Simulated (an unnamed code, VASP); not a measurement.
# Ga2SbP: VASP beside the unnamed code

POSCAR

```
Ga2SbP
1.0
    4.1728897397      0.0000000000      0.0000000000
    0.0000000000      4.1728897397      0.0000000000
    0.0000000000      0.0000000000      5.9173154494
P Ga Sb
1 2 1
Direct
    0.0000000000      0.0000000000      0.0000000000
    0.0000000000      0.5000000000      0.7759653733
    0.5000000000      0.0000000000      0.2240346267
    0.5000000000      0.5000000000      0.5000000000
```

Contents of INCAR.step1:

```
PREC = Accurate
ENCUT = 550
ISMEAR = -1
SIGMA = 0.02
LREAL = F
LASPH = T
NELM = 120
NBANDS = 31
GGA = PE
ALGO = Normal
EDIFF = 1E-5
LWAVE = T
LCHARG = F
GGA_COMPAT = F
```

Contents of INCAR.step2:

```
PREC = Accurate
ENCUT = 550
EDIFF = 1E-6
ISMEAR = -1
SIGMA = 0.02
LREAL = F
LASPH = T
NELM = 120
ALGO = Normal
ISIF = 2
LWAVE = F
LCHARG = F
METAGGA = R2SCAN
LMIXTAU = T
NBANDS = 31
ISTART = 1
GGA_COMPAT = F
```

KPOINTS

```
Automatic mesh
0
Gamma
  6 6 4
```

Input for the unnamed code:

```yaml
crystal:
  lattice:
    - [4.1728897397, 0.0, 0.0]
    - [0.0, 4.1728897397, 0.0]
    - [0.0, 0.0, 5.9173154494]
  atoms:
    - { symbol: P, position: [0.0, 0.0, 0.0] }
    - { symbol: Ga, position: [0.0, 0.5, 0.7759653733] }
    - { symbol: Sb, position: [0.5, 0.5, 0.5] }
    - { symbol: Ga, position: [0.5, 0.0, 0.2240346267] }
kpoints:
  mp_grid: { grid: [6, 6, 4] }
hamiltonian:
  xc: r2scan
scf:
  occupations: { method: fermi_dirac, width: 0.02 }
  n_extra_bands: 5
output:
  forces: true
  stress: true
  eigenvalues: true
```

Alike in both runs: task single point; functional r2SCAN; k mesh 6 × 6 × 4; occupations fermi-dirac, width 0.02 eV; no spin polarisation.

|  | VASP | unnamed code |
| --- | --- | --- |
| version | VASP 6.6.1 | unnamed code |
| potentials or method | VASP PAW PBE potentials, release 64 (P, Ga_d, Sb_d_GW) | plane waves, PAW |
| plane-wave cutoff (eV) | 550 | 500 |
| valence electrons in the cell | 46 | 46 |

The unnamed code gave:

- pressure (GPa): -3.5
- rms of the force components (eV/Å): 0.030

Q: Which values does VASP return?

A: Pressure (GPa): -3.5; rms of the force components (eV/Å): 0.025.

VASP's potentials were made for PBE, not for r2SCAN. The functional is the same, so the differences come from potentials, cutoffs and numerics.

Neither program's run includes spin-orbit coupling.

Time and hardware:

- unnamed code: 9.2 s of wall time on 2 threads of an Arm Neoverse V2, started by `dft run input.yaml --threads 2 --pin off --max-ram 2764MiB --backend cpu --events-out ev --progress --plain --runs-dir out`.

Each run was timed once on a host shared with other jobs, which can slow it. A time includes anything else that the run computed. The unnamed code was a development build. These times show the scale of the cost.
